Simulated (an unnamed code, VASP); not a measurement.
**Al2Cu: VASP beside the unnamed code**

```
Al Cu
1.0
     4.13660    0.00000    0.00000
     0.00000    4.13660    0.00000
     0.00000    0.00000    2.97190
Al Cu
2 1
Cartesian
  2.0683 0.0000 1.4860
  0.0000 2.0683 1.4860
  0.0000 0.0000 0.0000
```

Alike in both runs: task single point; functional LDA; k mesh 10 × 10 × 14; occupations gaussian, width 0.15 eV; no spin polarisation.

```csv
,VASP,unnamed code
version,VASP 6.6.1,unnamed code
potentials or method,"VASP PAW LDA potentials, release 64 (Al, Cu)","scalar-relativistic, plane waves, PAW"
plane-wave cutoff (eV),520,520
valence electrons in the cell,17,25
```

The unnamed code gave:

```
gap on the k mesh at the Fermi level (eV)                     : none
pressure (GPa)                                                : -8.1
traceless stress, the component that is largest in VASP (GPa) : -1.71
```

**Question.** Which values does VASP return?

**Answer.** gap on the k mesh at the Fermi level (eV): none; pressure (GPa): -7.6; traceless stress, the component that is largest in VASP (GPa): -1.70.

The unnamed code warns that its potentials were made for another functional, while VASP's fit it. LDA's correlation is that of Perdew and Zunger in VASP and of Perdew and Wang (1992) in the unnamed code. A gap of «none» marks a metal or a gap that the smearing closes. VASP's potentials hold 17 valence electrons a cell and the unnamed code's 25, so a difference there can come from the potentials and not from the codes.

Time and hardware:

|  | VASP | unnamed code |
| --- | --- | --- |
| wall time | not given | 11 s |
| run on | 1 core | 2 threads |
| processor | Intel Xeon 6975P-C (Granite Rapids) | Arm Neoverse N1 |
| launch command | `mpirun -np 1 vasp_std > vasp.out` | `dft run input.yaml --threads 2 --pin off --max-ram 4096MiB --backend cpu --events-out ev --progress --plain --runs-dir out` |

Each run was timed once on a shared host, so it is rough. A run may also have computed things that aren't shown. The unnamed code was a development build.
